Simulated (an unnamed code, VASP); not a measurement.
MgSe: VASP beside the unnamed code

INCAR

```
SYSTEM = MgSe
ALGO = Normal
EDIFF = 1E-8
ENCUT = 520
GGA = PE
GGA_COMPAT = .False.
ISIF = 2
ISMEAR = -1
LASPH = .True.
LCHARG = .False.
LEFG = .True.
LREAL = .False.
LWAVE = .False.
NBANDS = 11
NELM = 120
PREC = Accurate
SIGMA = 0.02
```

The input KPOINTS:

```
k-points
0
Gamma
  8 8 8
  0 0 0
```

POSCAR

```
MgSe
1.0
    0.0136275000      2.7255000000      2.7255000000
    2.7255000000      0.0136275000      2.7255000000
    2.7391275000      2.7391275000      0.0000000000
Mg Se
1 1
Direct
    0.0000000000      0.0000000000      0.0000000000
    0.5000000000      0.5000000000      0.5000000000
```

Input for the unnamed code:

```yaml
crystal:
  lattice:
    - [0.0136275, 2.7255, 2.7255]
    - [2.7255, 0.0136275, 2.7255]
    - [2.7391275, 2.7391275, 0.0]
  atoms:
    - { symbol: Mg, position: [0.0, 0.0, 0.0] }
    - { symbol: Se, position: [0.5, 0.5, 0.5] }
kpoints:
  mp_grid: { grid: [8, 8, 8] }
scf:
  occupations: { method: fermi_dirac, width: 0.02 }
hamiltonian:
  xc: pbe
  pseudopotentials: { kind: paw }
output:
  forces: true
  stress: true
  eigenvalues: true
  efg: { contact_densities: true }
```

Change from the starting cell: xy shear strain of +1 %, PAW files.

Alike in both runs: task electric field gradients; functional PBE; k mesh 8 × 8 × 8; occupations fermi-dirac, width 0.02 eV; no spin polarisation.

|  | VASP | unnamed code |
| --- | --- | --- |
| version | VASP 6.6.1 | unnamed code |
| potentials or method | VASP PAW PBE potentials, release 64 (Mg, Se) | PAW with the unnamed code's default frozen-core files, scalar-relativistic |
| plane-wave cutoff (eV) | 520 | 420 |
| valence electrons in the cell | 8 | 26 |

```csv
,VASP,unnamed code,unnamed code less VASP
gap on the k mesh at the Fermi level (eV),1.75,1.77,+0.023
pressure (GPa),1.9,2.0,+0.12
"traceless stress, the component that is largest in VASP (GPa)",-0.44,-0.44,+0.001
size of Vzz on the site where it differs most (V/Å²),6.0,6.2,+0.17
```

The functional is the same, so the differences come from potentials, cutoffs and numerics. VASP's potentials hold 8 valence electrons a cell and the unnamed code's 26, so a difference there can come from the potentials and not from the codes.
